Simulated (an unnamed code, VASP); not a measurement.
**In3Se2: VASP beside the unnamed code**

INCAR

```
PREC = Accurate
ENCUT = 600
EDIFF = 1E-6
ISMEAR = 0
SIGMA = 0.1
LREAL = False
LASPH = True
NELM = 60
ALGO = Normal
ISIF = 3
LWAVE = False
LCHARG = False
GGA = PE
IBRION = 2
NSW = 90
EDIFFG = -0.04
```

File KPOINTS:

```
regular mesh
0
Gamma
  3 3 3
```

File POSCAR:

```
In3Se2
1.0
    3.4295361270      1.9800436061      6.2422707666
   -3.4295361270      1.9800436061      6.2422707666
    0.0000000000     -3.9600872123      6.2422707666
In Se
6 4
Direct
    0.0562500000      0.4437500000      0.7500000000
    0.7500000000      0.0562500000      0.4437500000
    0.4437500000      0.7500000000      0.0562500000
    0.9437500000      0.5562500000      0.2500000000
    0.2500000000      0.9437500000      0.5562500000
    0.5562500000      0.2500000000      0.9437500000
    0.8521800000      0.8521800000      0.8521800000
    0.6478200000      0.6478200000      0.6478200000
    0.1478200000      0.1478200000      0.1478200000
    0.3521800000      0.3521800000      0.3521800000
```

Input for the unnamed code:

```yaml
crystal:
  lattice:
    - [3.429536127, 1.9800436061, 6.2422707666]
    - [-3.429536127, 1.9800436061, 6.2422707666]
    - [0.0, -3.9600872123, 6.2422707666]
  atoms:
    - { symbol: In, position: [0.05625, 0.44375, 0.75] }
    - { symbol: In, position: [0.75, 0.05625, 0.44375] }
    - { symbol: In, position: [0.44375, 0.75, 0.05625] }
    - { symbol: In, position: [0.94375, 0.55625, 0.25] }
    - { symbol: In, position: [0.25, 0.94375, 0.55625] }
    - { symbol: In, position: [0.55625, 0.25, 0.94375] }
    - { symbol: Se, position: [0.85218, 0.85218, 0.85218] }
    - { symbol: Se, position: [0.64782, 0.64782, 0.64782] }
    - { symbol: Se, position: [0.14782, 0.14782, 0.14782] }
    - { symbol: Se, position: [0.35218, 0.35218, 0.35218] }
basis:
  ecutwfc: 420
kpoints:
  mp_grid: { grid: [3, 3, 3] }
hamiltonian:
  xc: pbe
scf:
  occupations: { method: gaussian, width: 0.1 }
  lower_state_search: "off"
output:
  forces: true
  stress: true
  eigenvalues: true
relax:
  adjacent_minimum: "off"
  f_tol: 0.04
  max_steps: 70
  cell: { stress_tol: 0.4 }
```

Alike in both runs: task relaxation of cell and atoms; functional PBE; k mesh 3 × 3 × 3; occupations gaussian, width 0.1 eV; no spin polarisation.

|  | VASP | unnamed code |
| --- | --- | --- |
| version | VASP 6.6.1 | unnamed code |
| potentials or method | VASP PAW PBE potentials, release 64 (In_d, Se), cutoff 600 eV | scalar-relativistic, plane waves, PAW |
| valence electrons in the cell | 102 | 142 |

The unnamed code gave:

* gap on the k mesh at the Fermi level, each at its own relaxed structure (eV): none
* relaxed volume (Å³/atom): 32.69
* relaxed cell length with the largest relative difference (Å): 7.697

Question: Which values does VASP return?

Answer: gap on the k mesh at the Fermi level, each at its own relaxed structure (eV): none; relaxed volume (Å³/atom): 32.87; relaxed cell length with the largest relative difference (Å): 7.690.

A gap of «none» marks a metal or a gap that the smearing closes. VASP's potentials hold 102 valence electrons a cell and the unnamed code's 142, so a difference there can come from the potentials and not from the codes.

The k mesh is coarse, so the values compare programs but aren't converged. Noted on VASP's run: the volume moved by over 15 %.

Time and hardware:

- unnamed code: 89 s of wall time on 1 thread of an Intel Xeon Platinum 8488C (Sapphire Rapids), started by `dft run input.yaml --threads 1 --pin off --max-ram 2560MiB --backend cpu --events-out ev --progress --plain --runs-dir out`.

Each time is that of a single run on a shared host, so it is rough. The unnamed code's time covers its whole relaxation, of 8 steps. The unnamed code was a development build. These times show the scale of the cost.
